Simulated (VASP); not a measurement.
# H4NF (R3c) in VASP: further runs, part 2 of 2

VASP 6.6.1. Earlier steps stand in the parts before.

## (3) Electric field gradients, LDA

INCAR reads:

```
ALGO     = Normal         # electronic algorithm
EDIFF    = 1E-8           # SCF threshold, eV
ENCUT    = 520            # plane-wave cutoff, eV
ISIF     = 2              # what is computed and relaxed
ISMEAR   = -1             # smearing method
LASPH    = True           # aspherical terms in the spheres
LCHARG   = False          # write CHGCAR
LEFG     = True         
LREAL    = Auto         
LWAVE    = False          # write WAVECAR
NBANDS   = 94             # bands
NELM     = 100            # most SCF steps
PREC     = Accurate       # precision mode
SIGMA    = 0.02           # smearing width, eV
```

KPOINTS reads:

```
k-points
0
Gamma
  3 3 3
```

POSCAR reads:

```
H4NF
1.0
    4.2144713920      2.4332261927      5.3543309033
   -4.2144713920      2.4332261927      5.3543309033
    0.0000000000     -4.8664523854      5.3543309033
H N F
32 8 8
Direct
    0.8060766700      0.8060766700      0.8060766700
    0.3060766700      0.3060766700      0.3060766700
    0.8458500100      0.6249401800      0.6821053000
    0.6249401800      0.6821053000      0.8458500100
    0.6821053000      0.8458500100      0.6249401800
    0.3458500100      0.1821053000      0.1249401800
    0.1821053000      0.1249401800      0.3458500100
    0.1249401800      0.3458500100      0.1821053000
    0.2407271300      0.6581937300      0.1474909700
    0.6581937300      0.1474909700      0.2407271300
    0.1474909700      0.2407271300      0.6581937300
    0.7407271300      0.6474909700      0.1581937300
    0.6474909700      0.1581937300      0.7407271300
    0.1581937300      0.7407271300      0.6474909700
    0.0425187900      0.6047046500      0.3397999200
    0.6047046500      0.3397999200      0.0425187900
    0.3397999200      0.0425187900      0.6047046500
    0.5425187900      0.8397999200      0.1047046500
    0.8397999200      0.1047046500      0.5425187900
    0.1047046500      0.5425187900      0.8397999200
    0.0102934400      0.7873930700      0.1210203300
    0.7873930700      0.1210203300      0.0102934400
    0.1210203300      0.0102934400      0.7873930700
    0.5102934400      0.6210203300      0.2873930700
    0.6210203300      0.2873930700      0.5102934400
    0.2873930700      0.5102934400      0.6210203300
    0.0979354800      0.8207460800      0.2999462600
    0.8207460800      0.2999462600      0.0979354800
    0.2999462600      0.0979354800      0.8207460800
    0.5979354800      0.7999462600      0.3207460800
    0.7999462600      0.3207460800      0.5979354800
    0.3207460800      0.5979354800      0.7999462600
    0.7417924500      0.7417924500      0.7417924500
    0.2417924500      0.2417924500      0.2417924500
    0.0974360000      0.7186104600      0.2260129100
    0.7186104600      0.2260129100      0.0974360000
    0.2260129100      0.0974360000      0.7186104600
    0.5974360000      0.7260129100      0.2186104600
    0.7260129100      0.2186104600      0.5974360000
    0.2186104600      0.5974360000      0.7260129100
    0.9183082700      0.9183082700      0.9183082700
    0.4183082700      0.4183082700      0.4183082700
    0.9681344400      0.4437078100      0.5673556700
    0.4437078100      0.5673556700      0.9681344400
    0.5673556700      0.9681344400      0.4437078100
    0.4681344400      0.0673556700      0.9437078100
    0.0673556700      0.9437078100      0.4681344400
    0.9437078100      0.4681344400      0.0673556700
```

Potentials or basis: VASP PAW LDA potentials, release 64 (H, N, F).

Launch:

```
$ cat potpaw_LDA.64/H/POTCAR potpaw_LDA.64/N/POTCAR potpaw_LDA.64/F/POTCAR > POTCAR
$ mpirun -np 1 vasp_std > vasp.out
```

OUTCAR:

```text
EDIFF = 1E-8
   ENCUT = 520
   ISIF = 2
   ISMEAR = -1
   LASPH = True
   LREAL = Auto
   NELM = 100
   PREC = Accurate

 ion  position               nearest neighbor table
   1  0.806  0.806  0.806-  33 1.03
   2  0.306  0.306  0.306-  34 1.03
   3  0.846  0.625  0.682-  33 1.04
   4  0.625  0.682  0.846-  33 1.04
   5  0.682  0.846  0.625-  33 1.04
   6  0.346  0.182  0.125-  34 1.04
[... 28 lines left out ...]
  35  0.097  0.719  0.226-   9 1.04  15 1.04  21 1.04  27 1.04
  36  0.719  0.226  0.097-  10 1.04  16 1.04  22 1.04  28 1.04
  37  0.226  0.097  0.719-  11 1.04  17 1.04  23 1.04  29 1.04
  38  0.597  0.726  0.219-  12 1.04  18 1.04  24 1.04  30 1.04
  39  0.726  0.219  0.597-  13 1.04  19 1.04  25 1.04  31 1.04
  40  0.219  0.597  0.726-  14 1.04  20 1.04  26 1.04  32 1.04
[... 880 lines left out ...]
---------------------------------------------------------------------

 Electric field gradients after diagonalization (V/A^2)
 (convention: |V_zz| > |V_xx| > |V_yy|)
----------------------------------------------------------------------
 ion       V_xx      V_yy      V_zz     asymmetry (V_yy - V_xx)/ V_zz
----------------------------------------------------------------------
   1     -14.089   -14.089    28.178       0.000
   2     -14.089   -14.089    28.178       0.000
   3     -12.956   -12.496    25.452       0.018
   4     -12.956   -12.496    25.452       0.018
   5     -12.956   -12.496    25.452       0.018
   6     -12.956   -12.496    25.452       0.018
[... 40 lines left out ...]
  47      -5.211    -1.417     6.628       0.573
  48      -5.211    -1.417     6.628       0.573
----------------------------------------------------------------------

           NMR quadrupolar parameters

 Cq : quadrupolar parameter    Cq=e*Q*V_zz/h
 eta: asymmetry parameters     (V_yy - V_xx)/ V_zz
 Q  : nuclear electric quadrupole moment in mb (millibarn)
----------------------------------------------------------------------
 ion       Cq(MHz)       eta       Q (mb)
----------------------------------------------------------------------
   1       0.068       0.000       1.000
   2       0.068       0.000       1.000
   3       0.062       0.018       1.000
   4       0.062       0.018       1.000
   5       0.062       0.018       1.000
   6       0.062       0.018       1.000
[... 40 lines left out ...]
  47       0.016       0.573       1.000
  48       0.016       0.573       1.000
----------------------------------------------------------------------
```

stdout:

```text
POSCAR found type information on POSCAR H N F
 POSCAR found :  3 types and      48 ions
 scaLAPACK will be used
 LDA part: xc-table for (Slater(with rela. corr.)+CA(PZ))
 , standard interpolation
 POSCAR, INCAR and KPOINTS ok, starting setup
 FFT: planning ... GRIDC
 FFT: planning ... GRID_SOFT
 FFT: planning ... GRID
 WAVECAR not read
 entering main loop
ion   1

ion   2

ion   3
     0.0000116     3.6887191    -1.7150803    -2.5275691    -6.0351105     6.0081238
     0.0000158     3.6887191    -1.7150803    -2.5275691    -6.0351105     6.0081238
     0.0000215     3.6887191    -1.7150803    -2.5275691    -6.0351105     6.0081238
     0.0000293     3.6887191    -1.7150803    -2.5275691    -6.0351105     6.0081238

     0.0000116     3.8538438    -1.7918555    -2.6407152    -6.3052709     6.2770762
     0.0000158     3.8538438    -1.7918555    -2.6407152    -6.3052709     6.2770762
     0.0000215     3.8538438    -1.7918555    -2.6407151    -6.3052708     6.2770762
     0.0000293     3.8538438    -1.7918555    -2.6407151    -6.3052708     6.2770761
[... 106 lines left out ...]
     0.0000116     1.4439915     0.0549677    -4.8395921     0.0196754    -8.3012371
     0.0000158     1.4439915     0.0549677    -4.8395921     0.0196754    -8.3012370
     0.0000215     1.4439915     0.0549677    -4.8395921     0.0196754    -8.3012370
     0.0000293     1.4439915     0.0549677    -4.8395921     0.0196754    -8.3012370

ion  14
     0.0000116    -7.572
```

It took 4.8 min on 1 thread of Intel Xeon 6975P-C (Granite Rapids), shared host; peak memory 0.35 GiB.

Results:

* Free energy: -248.7763 eV
* Pressure: 0.9 GPa
* Largest force: 0.712 eV/Å
* Band gap on the k mesh: 6.21 eV, indirect (least direct gap 6.25 eV)

Forces on the atoms (eV/Å):
```
H    0.000  0.000  0.712
H    0.000  0.000  0.712
H    0.615  0.172 -0.279
H   -0.159 -0.618 -0.279
H   -0.456  0.447 -0.279
H    0.456  0.447 -0.279
H    0.159 -0.618 -0.279
H   -0.615  0.172 -0.279
H    0.559  0.393 -0.014
H    0.061 -0.681 -0.014
H   -0.620  0.288 -0.014
H    0.620  0.288 -0.014
H   -0.061 -0.681 -0.014
H   -0.559  0.393 -0.014
H    0.169 -0.636 -0.165
H   -0.636  0.171 -0.165
H    0.466  0.465 -0.165
H   -0.466  0.465 -0.165
H    0.636  0.171 -0.165
H   -0.169 -0.636 -0.165
H   -0.416  0.333 -0.422
H    0.496  0.194 -0.422
H   -0.080 -0.527 -0.422
H    0.080 -0.527 -0.422
H   -0.496  0.194 -0.422
H    0.416  0.333 -0.422
H   -0.278 -0.115  0.596
H    0.039  0.298  0.596
H    0.238 -0.183  0.596
H   -0.238 -0.183  0.596
H   -0.039  0.298  0.596
H    0.278 -0.115  0.596
N    0.000  0.000  0.072
N    0.000  0.000  0.072
N    0.006 -0.003 -0.009
N   -0.005 -0.003 -0.009
N    0.000  0.006 -0.009
N    0.000  0.006 -0.009
N    0.005 -0.003 -0.009
N   -0.006 -0.003 -0.009
F    0.000  0.000  0.077
F    0.000  0.000  0.077
F   -0.014 -0.004  0.006
F    0.003  0.014  0.006
F    0.011 -0.010  0.006
F   -0.011 -0.010  0.006
F   -0.003  0.014  0.006
F    0.014 -0.004  0.006
```

Levels at points of the mesh, in eV from the valence-band top:
```tsv
k point	band 61	band 62	band 63	band 64	band 65	band 66	band 67	band 68
(0.00, 0.00, 0.00)	-0.13	-0.07	-0.04	-0.04	6.21	8.89	9.42	9.42
```

Electric field gradients, principal values (V/Å²):
| atom | least | middle | greatest (by size) |
| --- | --- | --- | --- |
| 1 H | -14.089 | -14.089 | 28.178 |
| 2 H | -14.089 | -14.089 | 28.178 |
| 3 H | -12.496 | -12.956 | 25.452 |
| 4 H | -12.496 | -12.956 | 25.452 |
| 5 H | -12.496 | -12.956 | 25.452 |
| 6 H | -12.496 | -12.956 | 25.452 |
| 7 H | -12.496 | -12.956 | 25.452 |
| 8 H | -12.496 | -12.956 | 25.452 |
| 9 H | -13.086 | -13.674 | 26.759 |
| 10 H | -13.086 | -13.674 | 26.759 |
| 11 H | -13.086 | -13.674 | 26.759 |
| 12 H | -13.086 | -13.674 | 26.759 |
| 13 H | -13.086 | -13.674 | 26.759 |
| 14 H | -13.086 | -13.674 | 26.759 |
| 15 H | -12.988 | -13.722 | 26.710 |
| 16 H | -12.988 | -13.722 | 26.710 |
| 17 H | -12.988 | -13.722 | 26.710 |
| 18 H | -12.988 | -13.722 | 26.710 |
| 19 H | -12.988 | -13.722 | 26.710 |
| 20 H | -12.988 | -13.722 | 26.710 |
| 21 H | -12.607 | -12.936 | 25.543 |
| 22 H | -12.607 | -12.936 | 25.543 |
| 23 H | -12.607 | -12.936 | 25.543 |
| 24 H | -12.607 | -12.936 | 25.543 |
| 25 H | -12.607 | -12.936 | 25.543 |
| 26 H | -12.607 | -12.936 | 25.543 |
| 27 H | -12.448 | -12.678 | 25.125 |
| 28 H | -12.448 | -12.678 | 25.125 |
| 29 H | -12.448 | -12.678 | 25.125 |
| 30 H | -12.448 | -12.678 | 25.125 |
| 31 H | -12.448 | -12.678 | 25.125 |
| 32 H | -12.448 | -12.678 | 25.125 |
| 33 N | -3.167 | -3.167 | 6.333 |
| 34 N | -3.167 | -3.167 | 6.333 |
| 35 N | -0.345 | -2.367 | 2.712 |
| 36 N | -0.345 | -2.367 | 2.712 |
| 37 N | -0.345 | -2.367 | 2.712 |
| 38 N | -0.345 | -2.367 | 2.712 |
| 39 N | -0.345 | -2.367 | 2.712 |
| 40 N | -0.345 | -2.367 | 2.712 |
| 41 F | -3.926 | -3.926 | 7.853 |
| 42 F | -3.926 | -3.926 | 7.853 |
| 43 F | -1.417 | -5.211 | 6.628 |
| 44 F | -1.417 | -5.211 | 6.628 |
| 45 F | -1.417 | -5.211 | 6.628 |
| 46 F | -1.417 | -5.211 | 6.628 |
| 47 F | -1.417 | -5.211 | 6.628 |
| 48 F | -1.417 | -5.211 | 6.628 |

Caveat: without QUAD_EFG the Cq values of the log hold for a quadrupole moment of 1 mb, not for the nuclei.
